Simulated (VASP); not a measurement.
# GaAs (F-43m) in VASP: single point with PBE

Aim: the single point of GaAs with PBE.

All numbers are computed with VASP 6.6.1; they aren't measurements. Logs are shortened: lines on timing, memory, paths and dates and some standing lists are left out, and cuts for length are marked.

**Experimental background.**

From “Evidence of valence band perturbations in GaAsN/GaAs(001): A combined variable-angle spectroscopic ellipsometry and modulated photoreflectance investigation”, 2008, arxiv:0805.2212, for a bulk crystal of GaAs at 300 K: band gap 1.412 ± 0.01 eV (direct).

The runs below are set against these values where they give the same quantity.

## 1. The cell of the first run

Symmetry: F-43m, No. 216, cubic system. Conventional cell: a = 5.745 Å, b = 5.745 Å, c = 5.745 Å, α = 90.00°, β = 90.00°, γ = 90.00°. Within 3.3 Å of Ga (site symmetry -43m) lie 4 As at 2.49 Å. As (site symmetry -43m) has 4 Ga at 2.49 Å within 3.3 Å.

## 2. Single point, PBE

INCAR reads:

```
SYSTEM = GaAs
PREC = Accurate
ENCUT = 500
EDIFF = 1E-6
ISMEAR = 0
SIGMA = 0.01
LREAL = .FALSE.
LASPH = .TRUE.
NELM = 120
ALGO = Normal
ISIF = 2
LWAVE = .FALSE.
LCHARG = .FALSE.
GGA = PE
NBANDS = 16
GGA_COMPAT = .FALSE.
```

KPOINTS reads:

```
Automatic mesh
0
G
  10 10 10
  0 0 0
```

POSCAR reads:

```
GaAs
1.0
    0.0000000000      2.8726908286      2.8726908286
    2.8726908286      0.0000000000      2.8726908286
    2.8726908286      2.8726908286      0.0000000000
Ga As
1 1
Direct
    0.0000000000      0.0000000000      0.0000000000
    0.2500000000      0.2500000000      0.2500000000
```

Potentials or basis: VASP PAW PBE potentials, release 64 (Ga_d, As).

The run is started by

```
$ cat potpaw_PBE.64/Ga_d/POTCAR potpaw_PBE.64/As/POTCAR > POTCAR
$ mpirun -np 1 vasp_std > vasp.out
```

OUTCAR:

```text
SYSTEM = GaAs
   PREC = Accurate
   ENCUT = 500
   EDIFF = 1E-6
   ISMEAR = 0
   LREAL = .FALSE.
   LASPH = .TRUE.
   NELM = 120
   ISIF = 2
   GGA = PE

 ion  position               nearest neighbor table
   1  0.000  0.000  0.000-   2 2.49   2 2.49   2 2.49   2 2.49
   2  0.250  0.250  0.250-   1 2.49   1 2.49   1 2.49   1 2.49

  LATTYP: Found a face centered cubic cell.
 ALAT       =     5.7453816572

  Lattice vectors:

 A1 = (   0.0000000000,   2.8726908286,   2.8726908286)
 A2 = (   2.8726908286,   0.0000000000,   2.8726908286)
 A3 = (   2.8726908286,   2.8726908286,   0.0000000000)

Analysis of symmetry for initial positions (statically):
=====================================================================
 Subroutine PRICEL returns:
 Original cell was already a primitive cell.

 Routine SETGRP: Setting up the symmetry group for a
 face centered cubic supercell.

 Subroutine GETGRP returns: Found 24 space group operations
 (whereof 24 operations were pure point group operations)
 out of a pool of 48 trial point group operations.

The static configuration has the point symmetry T_d .

Analysis of symmetry for dynamics (positions and initial velocities):
=====================================================================
 Subroutine PRICEL returns:
 Original cell was already a primitive cell.

 Routine SETGRP: Setting up the symmetry group for a
 face centered cubic supercell.

 Subroutine GETGRP returns: Found 24 space group operations
 (whereof 24 operations were pure point group operations)
 out of a pool of 48 trial point group operations.

The dynamic configuration has the point symmetry T_d .

 Subroutine INISYM returns: Found 24 space group operations
 (whereof 24 operations are pure point group operations),
 and found     1 'primitive' translations

----------------------------------------------------------------------------------------

                                     Primitive cell

  volume of cell :      47.4129

  direct lattice vectors                    reciprocal lattice vectors
     0.000000000  2.872690829  2.872690829    -0.174052841  0.174052841  0.174052841
     2.872690829  0.000000000  2.872690829     0.174052841 -0.174052841  0.174052841
     2.872690829  2.872690829  0.000000000     0.174052841  0.174052841 -0.174052841

  length of vectors
     4.062598330  4.062598330  4.062598330     0.301468364  0.301468364  0.301468364

  position of ions in fractional coordinates (direct lattice)
     0.000000000  0.000000000  0.000000000
     0.250000000  0.250000000  0.250000000

  ion indices of the primitive-cell ions
   primitive index   ion index
                 1           1
                 2           2

----------------------------------------------------------------------------------------

 KPOINTS: Automatic mesh

Automatic generation of k-mesh.
 Grid dimensions read from file:
 generate k-points for:   10   10   10

 Generating k-lattice:

  Cartesian coordinates                     Fractional coordinates (reciprocal lattice)
    -0.017405284  0.017405284  0.017405284     0.100000000  0.000000000  0.000000000
     0.017405284 -0.017405284  0.017405284     0.000000000  0.100000000  0.000000000
     0.017405284  0.017405284 -0.017405284     0.000000000  0.000000000  0.100000000

  Length of vectors
     0.030146836  0.030146836  0.030146836

  Shift w.r.t. Gamma in fractional coordinates (k-lattice)
     0.000000000  0.000000000  0.000000000

 Subroutine IBZKPT returns following result:
 ===========================================

 Found     47 irreducible k-points:

 Following reciprocal coordinates:
            Coordinates               Weight
  0.000000  0.000000  0.000000      1.000000
  0.100000  0.000000  0.000000      8.000000
  0.200000  0.000000  0.000000      8.000000
  0.300000  0.000000  0.000000      8.000000
  0.400000  0.000000  0.000000      8.000000
  0.500000  0.000000  0.000000      4.000000
[... 16 lines left out ...]
  0.300000  0.300000  0.000000      6.000000
  0.400000  0.300000  0.000000     24.000000
 [... further k-points ...]
   k-points           NKPTS =     47   k-points in BZ     NKDIM =     47   number of bands    NBANDS=     16
   number of dos      NEDOS =    301   number of ions     NIONS =      2
   total plane-waves  NPLWV =  27000
   dimension x,y,z NGX =    30 NGY =   30 NGZ =   30
   dimension x,y,z NGXF=    60 NGYF=   60 NGZF=   60
   ions per type =               1   1
   NGX,Y,Z   is equivalent  to a cutoff of  12.28, 12.28, 12.28 a.u.
   NGXF,Y,Z  is equivalent  to a cutoff of  24.55, 24.55, 24.55 a.u.
 SYSTEM =  GaAs
   PREC   = accura    normal or accurate (medium, high low for compatibility)
   ISTART =      0    job   : 0-new  1-cont  2-samecut
   ICHARG =      2    charge: 1-file 2-atom 10-const
   ISPIN  =      1    spin polarized calculation?
   LNONCOLLINEAR =      F non collinear calculations
   LSORBIT =      F    spin-orbit coupling
   LASPH  =      T    aspherical Exc in radial PAW
   ENCUT  =  500.0 eV  36.75 Ry    6.06 a.u.   7.41  7.41  7.41*2*pi/ulx,y,z
   NELM   =    120;   NELMIN=  2; NELMDL= -5     # of ELM steps
   EDIFF  = 0.1E-05   stopping-criterion for ELM
   LREAL  =      F    real-space projection
   EDIFFG = 0.1E-04   stopping-criterion for IOM
   NSW    =      0    number of steps for IOM
   IBRION =     -1    ionic relax: 0-MD 1-quasi-New 2-CG
   NFREE  =      0    steps in history (QN), initial steepest desc. (CG)
   ISIF   =      2    stress and relaxation
   ISYM   =      2    0-nonsym 1-usesym 2-fastsym
   POTIM  = 0.5000    time-step for ionic-motion
   TEBEG  =    0.0;   TEEND  =   0.0 temperature during run
   PSTRESS=    0.0 pullay stress
   NELECT =      18.0000    total number of electrons
   NUPDOWN=      -1.0000    fix difference up-down
   EMIN   =  10.00;   EMAX   =-10.00  energy-range for DOS
   EFERMI =   0.00;   METHOD = LEGACY
   ISMEAR =     0;   SIGMA  =   0.01  broadening in eV -4-tet -1-fermi 0-gaus
   EFERMI_NEDOS =   21; number of points for ismear=-14 and -15
   IALGO  =     38    algorithm
   IMIX   =      4    mixing-type and parameters
     AMIX     =   0.40;   BMIX     =  1.00
     AMIX_MAG =   1.60;   BMIX_MAG =  1.00
  volume/ion in A,a.u.               =      23.71       159.98
  Fermi-wavevector in a.u.,A,eV,Ry     =   1.185405  2.240091 19.118705  1.405185
  Thomas-Fermi vector in A             =   2.321599
   LORBIT       =      0    0 simple, 1 ext, 2 COOP (PROOUT), +10 PAW based schemes
   GGA     = PE    functional components
   LHFCALC =     F    Hartree Fock is set to
   AEXX    =    0.0000 exact exchange contribution
   IVDW    =     0    specifies the selected vdW correction
   LEPSILON=     F    determine dielectric tensor
   LRPA    =     F    only Hartree local field effects (RPA)
 non-spin polarized calculation
 Gauss-broadening in eV      SIGMA  =   0.01
  energy-cutoff  :      500.00
  volume of cell :       47.41
 maximum number of plane-waves:      1243
 NGX is ok and might be reduce to    30

 number of electron      17.9999987 magnetization

 Free energy of the ion-electron system (eV)
  ---------------------------------------------------
  ext. energy  EPLUGINS =         0.00000000
  ---------------------------------------------------
  free energy    TOTEN  =        -8.27513375 eV

  energy without entropy =       -8.27513375  energy(sigma->0) =       -8.27513375

 E-fermi :   3.5604     XC(G=0):  -9.3728

 val. band max:        3.4895444265   @ k =   0.0000   0.0000   0.0000
 cond. band min:       3.6526296304   @ k =   0.0000   0.0000   0.0000
 fundamental gap:      0.1630852039
 Fermi energy:         3.5603737140

 k-point     1 :       0.0000    0.0000    0.0000
  band No.  band energies     occupation
      1     -11.2372      2.00000
      2     -11.2372      2.00000
      3     -11.2372      2.00000
      4     -11.1692      2.00000
      5     -11.1692      2.00000
      6      -8.9001      2.00000
[... 8 lines left out ...]
     15      13.4932      0.00000
     16      13.4932      0.00000

 k-point     2 :       0.1000    0.0000    0.0000
  band No.  band energies     occupation
      1     -11.2441      2.00000
      2     -11.2352      2.00000
      3     -11.2352      2.00000
      4     -11.1692      2.00000
      5     -11.1692      2.00000
      6      -8.7908      2.00000
[... 8 lines left out ...]
     15      12.8620      0.00000
     16      12.8620      0.00000

 k-point     3 :       0.2000    0.0000    0.0000
  band No.  band energies     occupation
      1     -11.2615      2.00000
      2     -11.2304      2.00000
      3     -11.2304      2.00000
      4     -11.1692      2.00000
      5     -11.1692      2.00000
      6      -8.4770      2.00000
[... 8 lines left out ...]
     15      12.3877      0.00000
     16      12.4219      0.00000

 k-point     4 :       0.3000    0.0000    0.0000
  band No.  band energies     occupation
      1     -11.2813      2.00000
      2     -11.2252      2.00000
      3     -11.2252      2.00000
      4     -11.1682      2.00000
      5     -11.1682      2.00000
      6      -8.0095      2.00000
[... 8 lines left out ...]
     15      12.7308      0.00000
     16      12.7308      0.00000
[... 324 lines left out ...]
 k-point    22 :      -0.2000    0.2000    0.0000
  band No.  band energies     occupation
      1     -11.2873      2.00000
      2     -11.2224      2.00000
      3     -11.2207      2.00000
      4     -11.1715      2.00000
      5     -11.1673      2.00000
      6      -7.8475      2.00000
[... 8 lines left out ...]
     15      13.8735      0.00000
     16      14.5478      0.00000

 k-point    23 :       0.3000    0.3000    0.0000
  band No.  band energies     occupation
      1     -11.3030      2.00000
      2     -11.2105      2.00000
      3     -11.2105      2.00000
      4     -11.1819      2.00000
      5     -11.1620      2.00000
      6      -7.6955      2.00000
[... 8 lines left out ...]
     15      14.8931      0.00000
     16      15.6280      0.00000

 k-point    24 :       0.4000    0.3000    0.0000
  band No.  band energies     occupation
      1     -11.3135      2.00000
      2     -11.2066      2.00000
      3     -11.2055      2.00000
      4     -11.1835      2.00000
      5     -11.1610      2.00000
      6      -7.2927      2.00000
[... 8 lines left out ...]
     15      15.5548      0.00000
     16      15.9850      0.00000

 [... further k-points ...]

------------------------ aborting loop because EDIFF is reached ----------------------------------------

  FORCE on cell =-STRESS in cart. coord.  units (eV):
  Direction    XX          YY          ZZ          XY          YZ          ZX
  --------------------------------------------------------------------------------------
  -------------------------------------------------------------------------------------
  Total        0.0409819      0.0409819      0.0409819      0.0000000      0.0000000      0.0000000
  in kB        1.3848596      1.3848596      1.3848596      0.0000000      0.0000000      0.0000000
  external PRESSURE =       1.3848596 kB  Pullay stress =       0.0000000 kB

 VOLUME and BASIS-vectors are now :
 -----------------------------------------------------------------------------
  energy-cutoff  :      500.00
  volume of cell :       47.41
      direct lattice vectors                 reciprocal lattice vectors
     0.000000000  2.872690829  2.872690829    -0.174052841  0.174052841  0.174052841
     2.872690829  0.000000000  2.872690829     0.174052841 -0.174052841  0.174052841
     2.872690829  2.872690829  0.000000000     0.174052841  0.174052841 -0.174052841

 POSITION                                       TOTAL-FORCE (eV/Angst)
 -----------------------------------------------------------------------------------
      0.00000      0.00000      0.00000         0.000000     -0.000000     -0.000000
      1.43635      1.43635      1.43635        -0.000000      0.000000      0.000000
 -----------------------------------------------------------------------------------
    total drift:                                0.000000      0.000000      0.000000

  FREE ENERGIE OF THE ION-ELECTRON SYSTEM (eV)
  ---------------------------------------------------
  free  energy   TOTEN  =        -8.2751337501 eV

  energy  without entropy=       -8.2751337501  energy(sigma->0) =       -8.27513375
```

Wall time 33 s (1 thread of Intel Xeon 8481C, shared host); peak memory 0.19 GiB.

What came out:

| Property | Result |
| --- | --- |
| Free energy | -8.2751 eV |
| Pressure | 0.1 GPa |
| Band gap on the k mesh | 0.16 eV |

Caveat: semilocal functionals underestimate gaps, and a narrow one can read as zero.

## 3. Against experiment

Step 2. Against the measured gap of GaAs, 1.412 eV (direct; 300 K; “Evidence of valence band perturbations in GaAsN/GaAs(001): A combined variable-angle spectroscopic ellipsometry and modulated photoreflectance investigation”, 2008, arxiv:0805.2212), the calculated 0.16 eV is off by -1.25 eV. So large a miss can be the level of theory's own, or it may mean another phase, state or a wrong row. 3 values of this kind are on record (1.412 to 1.51 eV); this one was drawn at random among those near their median, those with a stated uncertainty first. Spin-orbit coupling on As, Ga is left out. The value is that of PBE, without temperature or zero-point motion. Semilocal functionals fall short of measured gaps as a rule.
